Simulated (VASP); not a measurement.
# Bi2Te5 (P-6m2) in VASP: single point with PBE

Aim: the single point of Bi2Te5 with PBE.

Everything below comes from runs of VASP 6.6.1. Logs are shortened: lines on timing, memory, paths and dates and some standing lists are left out, and cuts for length are marked.

## 1. The cell of the first run

The structure is hexagonal, space group P-6m2 (No. 187). Conventional cell: a = 5.132 Å, b = 5.132 Å, c = 11.134 Å, α = 90.00°, β = 90.00°, γ = 120.00°. Within 4.3 Å of Bi (site symmetry 3m) lie 7 Te at 3.14 to 3.64 Å and 1 Bi at 4.24 Å. Within 4.1 Å of Te (site symmetry 3m) lie 3 Bi at 3.14 Å and 7 Te at 3.16 to 3.82 Å. Te (site symmetry -6m2) has 9 Te at 2.96 to 3.82 Å and 2 Bi at 3.45 Å within 3.9 Å. Within 3.9 Å of Te (site symmetry -6m2) lie 9 Te at 2.96 to 3.82 Å. Within 4.2 Å of Te (site symmetry -6m2) lie 2 Te at 3.16 Å and 6 Bi at 3.64 Å.

The cell was generated, and may not be a known phase.

## 2. Single point, PBE

INCAR

```
PREC = Accurate
ENCUT = 500
EDIFF = 1E-6
ISMEAR = 0
SIGMA = 0.2
LREAL = False
LASPH = True
NELM = 120
ALGO = Normal
ISIF = 2
LWAVE = False
LCHARG = True
GGA = PE
LELF = True
LVHAR = True
NBANDS = 39
GGA_COMPAT = False
```

KPOINTS

```
regular mesh
0
Gamma
  3 3 2
```

POSCAR

```
Bi2Te5
1.0
    5.1321863666      0.0000000000      0.0000000000
   -2.5660931833      4.4446037704      0.0000000000
    0.0000000000      0.0000000000     11.1343985654
Bi Te
2 5
Direct
    0.0000000000      0.0000000000      0.8094435157
    0.0000000000      0.0000000000      0.1905564843
    0.3333333333      0.6666666667      0.7166148158
    0.3333333333      0.6666666667      0.2833851842
    0.0000000000      0.0000000000      0.5000000000
    0.6666666667      0.3333333333      0.5000000000
    0.3333333333      0.6666666667      0.0000000000
```

Potentials or basis: VASP PAW PBE potentials, release 64 (Bi_d, Te).

The run is started by

```sh
$ cat potpaw_PBE.64/Bi_d/POTCAR potpaw_PBE.64/Te/POTCAR > POTCAR
$ mpirun -np 1 vasp_std > vasp.out
```

OUTCAR:

```text
PREC = Accurate
   ENCUT = 500
   EDIFF = 1E-6
   ISMEAR = 0
   LREAL = False
   LASPH = True
   NELM = 120
   ISIF = 2
   GGA = PE

 ion  position               nearest neighbor table
   1  0.000  0.000  0.809-   3 3.14   3 3.14   3 3.14   5 3.45   7 3.64   7 3.64   7 3.64
   2  0.000  0.000  0.191-   4 3.14   4 3.14   4 3.14   5 3.45   7 3.64   7 3.64   7 3.64
   3  0.333  0.667  0.717-   1 3.14   1 3.14   1 3.14   7 3.16
   4  0.333  0.667  0.283-   2 3.14   2 3.14   2 3.14   7 3.16
   5  0.000  0.000  0.500-   6 2.96   6 2.96   6 2.96   1 3.45   2 3.45
   6  0.667  0.333  0.500-   5 2.96   5 2.96   5 2.96
   7  0.333  0.667  0.000-   3 3.16   4 3.16   2 3.64   1 3.64   2 3.64   1 3.64   2 3.64   1 3.64

  LATTYP: Found a hexagonal cell.
 ALAT       =     5.1321863666
 C/A-ratio  =     2.1695234292

  Lattice vectors:

 A1 = (   5.1321863666,   0.0000000000,   0.0000000000)
 A2 = (  -2.5660931833,   4.4446037704,   0.0000000000)
 A3 = (   0.0000000000,   0.0000000000,  11.1343985654)

Analysis of symmetry for initial positions (statically):
=====================================================================
 Subroutine PRICEL returns:
 Original cell was already a primitive cell.

 Routine SETGRP: Setting up the symmetry group for a
 hexagonal supercell.

 Subroutine GETGRP returns: Found 12 space group operations
 (whereof 12 operations were pure point group operations)
 out of a pool of 24 trial point group operations.

The static configuration has the point symmetry D_3h.

Analysis of symmetry for dynamics (positions and initial velocities):
=====================================================================
 Subroutine PRICEL returns:
 Original cell was already a primitive cell.

 Routine SETGRP: Setting up the symmetry group for a
 hexagonal supercell.

 Subroutine GETGRP returns: Found 12 space group operations
 (whereof 12 operations were pure point group operations)
 out of a pool of 24 trial point group operations.

The dynamic configuration has the point symmetry D_3h.

 Subroutine INISYM returns: Found 12 space group operations
 (whereof 12 operations are pure point group operations),
 and found     1 'primitive' translations

----------------------------------------------------------------------------------------

[... 84 lines left out ...]
   LREAL  =      F    real-space projection
   EDIFFG = 0.1E-04   stopping-criterion for IOM
   NSW    =      0    number of steps for IOM
   IBRION =     -1    ionic relax: 0-MD 1-quasi-New 2-CG
   NFREE  =      0    steps in history (QN), initial steepest desc. (CG)
   ISIF   =      2    stress and relaxation
   ISYM   =      2    0-nonsym 1-usesym 2-fastsym
   POTIM  = 0.5000    time-step for ionic-motion
   TEBEG  =    0.0;   TEEND  =   0.0 temperature during run
   PSTRESS=    0.0 pullay stress
   NELECT =      60.0000    total number of electrons
   NUPDOWN=      -1.0000    fix difference up-down
   EMIN   =  10.00;   EMAX   =-10.00  energy-range for DOS
   EFERMI =   0.00;   METHOD = LEGACY
   ISMEAR =     0;   SIGMA  =   0.20  broadening in eV -4-tet -1-fermi 0-gaus
   EFERMI_NEDOS =   21; number of points for ismear=-14 and -15
   IALGO  =     38    algorithm
   IMIX   =      4    mixing-type and parameters
     AMIX     =   0.40;   BMIX     =  1.00
     AMIX_MAG =   1.60;   BMIX_MAG =  1.00
  volume/ion in A,a.u.               =      36.28       244.85
  Fermi-wavevector in a.u.,A,eV,Ry     =   1.012025  1.912450 13.935009  1.024194
  Thomas-Fermi vector in A             =   2.145110
   LORBIT       =      0    0 simple, 1 ext, 2 COOP (PROOUT), +10 PAW based schemes
   GGA     = PE    functional components
   LHFCALC =     F    Hartree Fock is set to
   AEXX    =    0.0000 exact exchange contribution
   IVDW    =     0    specifies the selected vdW correction
   LEPSILON=     F    determine dielectric tensor
   LRPA    =     F    only Hartree local field effects (RPA)
 non-spin polarized calculation
 Gauss-broadening in eV      SIGMA  =   0.20
  energy-cutoff  :      500.00
  volume of cell :      253.98
 maximum number of plane-waves:      6485
 NGX is ok and might be reduce to    40

 number of electron      60.0000004 magnetization

 Free energy of the ion-electron system (eV)
  ---------------------------------------------------
  ext. energy  EPLUGINS =         0.00000000
  ---------------------------------------------------
  free energy    TOTEN  =       -22.31478135 eV

  energy without entropy =      -22.26553044  energy(sigma->0) =      -22.29015590

 E-fermi :   5.8146     XC(G=0):  -8.8992

 val. band max:        5.5261450216   @ k =   0.0000   0.0000   0.0000
 cond. band min:       5.8411108779   @ k =   0.0000   0.0000   0.5000
 fundamental gap:      0.3149658563
 Fermi energy:         5.8146380441

 k-point     1 :       0.0000    0.0000    0.0000
  band No.  band energies     occupation
      1     -17.8556      2.00000
      2     -17.8556      2.00000
      3     -17.8554      2.00000
      4     -17.8554      2.00000
      5     -17.7950      2.00000
      6     -17.7950      2.00000
[... 241 lines left out ...]
     38       9.2107      0.00000
     39      10.2750      0.00000

------------------------ aborting loop because EDIFF is reached ----------------------------------------

  FORCE on cell =-STRESS in cart. coord.  units (eV):
  Direction    XX          YY          ZZ          XY          YZ          ZX
  --------------------------------------------------------------------------------------
  -------------------------------------------------------------------------------------
  Total        0.1544196      0.1544196      0.3544783      0.0000000     -0.0000000      0.0000000
  in kB        0.9741164      0.9741164      2.2361347      0.0000000     -0.0000000      0.0000000
  external PRESSURE =       1.3947892 kB  Pullay stress =       0.0000000 kB

 VOLUME and BASIS-vectors are now :
 -----------------------------------------------------------------------------
  energy-cutoff  :      500.00
  volume of cell :      253.98
      direct lattice vectors                 reciprocal lattice vectors
     5.132186367  0.000000000  0.000000000     0.194848731  0.112495967  0.000000000
    -2.566093183  4.444603770  0.000000000     0.000000000  0.224991934  0.000000000
     0.000000000  0.000000000 11.134398565     0.000000000  0.000000000  0.089811766

 POSITION                                       TOTAL-FORCE (eV/Angst)
 -----------------------------------------------------------------------------------
      0.00000      0.00000      9.01267        -0.000000      0.000000     -0.003237
      0.00000      0.00000      2.12173        -0.000000      0.000000      0.003237
     -0.00000      2.96307      7.97907         0.000000     -0.000000      0.014454
     -0.00000      2.96307      3.15532         0.000000     -0.000000     -0.014454
      0.00000      0.00000      5.56720         0.000000      0.000000      0.000000
      2.56609      1.48153      5.56720        -0.000000      0.000000      0.000000
     -0.00000      2.96307      0.00000        -0.000000      0.000000      0.000000
 -----------------------------------------------------------------------------------
    total drift:                                0.000000     -0.000000      0.000000

  FREE ENERGIE OF THE ION-ELECTRON SYSTEM (eV)
  ---------------------------------------------------
  free  energy   TOTEN  =       -22.3147813536 eV

  energy  without entropy=      -22.2655304379  energy(sigma->0) =      -22.29015590
```

OSZICAR:

```text
N       E                     dE             d eps       ncg     rms          rms(c)
DAV:   1     0.497411025942E+03    0.49741E+03   -0.25408E+04   476   0.137E+03
DAV:   2     0.291907092787E+02   -0.46822E+03   -0.45576E+03   527   0.333E+02
DAV:   3    -0.204956350566E+02   -0.49686E+02   -0.48285E+02   576   0.124E+02
DAV:   4    -0.225823745902E+02   -0.20867E+01   -0.20730E+01   535   0.282E+01
DAV:   5    -0.226784471098E+02   -0.96073E-01   -0.96049E-01   635   0.594E+00    0.133E+01
DAV:   6    -0.223251602141E+02    0.35329E+00   -0.85568E-01   549   0.419E+00    0.844E+00
DAV:   7    -0.223157630533E+02    0.93972E-02   -0.29104E-01   557   0.203E+00    0.129E+00
DAV:   8    -0.223140445389E+02    0.17185E-02   -0.39118E-02   531   0.920E-01    0.515E-01
DAV:   9    -0.223142961001E+02   -0.25156E-03   -0.44611E-03   587   0.325E-01    0.354E-01
DAV:  10    -0.223146244286E+02   -0.32833E-03   -0.10551E-03   525   0.186E-01    0.839E-02
DAV:  11    -0.223147317179E+02   -0.10729E-03   -0.20605E-04   547   0.656E-02    0.368E-02
DAV:  12    -0.223147613624E+02   -0.29645E-04   -0.54857E-05   531   0.331E-02    0.227E-02
DAV:  13    -0.223147815556E+02   -0.20193E-04   -0.34399E-05   463   0.193E-02    0.174E-02
DAV:  14    -0.223147813536E+02    0.20200E-06   -0.16505E-06   371   0.814E-03
   1 F= -.22314781E+02 E0= -.22290156E+02  d E =-.492509E-01
```

stdout:

```text
POSCAR found type information on POSCAR BiTe
 POSCAR found :  2 types and       7 ions
 scaLAPACK will be used
 LDA part: xc-table for (Slater+PW92), standard interpolation
 POSCAR, INCAR and KPOINTS ok, starting setup
 FFT: planning ... GRIDC
 FFT: planning ... GRID_SOFT
 FFT: planning ... GRID
 WAVECAR not read
 entering main loop
```

It took 88 s on 1 thread of Intel Xeon 8481C, shared host; peak memory 0.37 GiB.

What came out:

```
Free energy            : -22.3148 eV
Pressure               : 0.1 GPa
Largest force          : 0.014 eV/Å
Band gap on the k mesh : zero (bands 30 and 31 overlap by 0.71 eV)
```

Forces on the atoms (eV/Å):
```
Bi   0.000  0.000 -0.003
Bi   0.000  0.000  0.003
Te   0.000  0.000  0.014
Te   0.000  0.000 -0.014
Te   0.000  0.000  0.000
Te   0.000  0.000  0.000
Te   0.000  0.000  0.000
```

Stress tensor (GPa, compression positive):
```
0.10 0.00 0.00
0.00 0.10 0.00
0.00 0.00 0.22
```

Levels at points of the mesh, in eV from the Fermi level:
| k point | band 27 | band 28 | band 29 | band 30 | band 31 | band 32 | band 33 | band 34 |
| --- | --- | --- | --- | --- | --- | --- | --- | --- |
| (0.00, 0.00, 0.00) | -1.53 | -1.53 | -1.16 | -0.77 | -0.29 | -0.29 | 0.16 | 0.16 |
| (0.00, 0.00, 0.50) | -1.22 | -1.22 | -0.57 | -0.57 | -0.52 | -0.51 | 0.03 | 0.03 |

Caveat: the k points lie up to 0.47 Å⁻¹ apart, too coarse for converged energies and pressures of a metal; spin-orbit coupling is left out, which moves the levels of the heavy elements.

The gap in the log of VASP goes by the Fermi energy; the results here count the filled bands.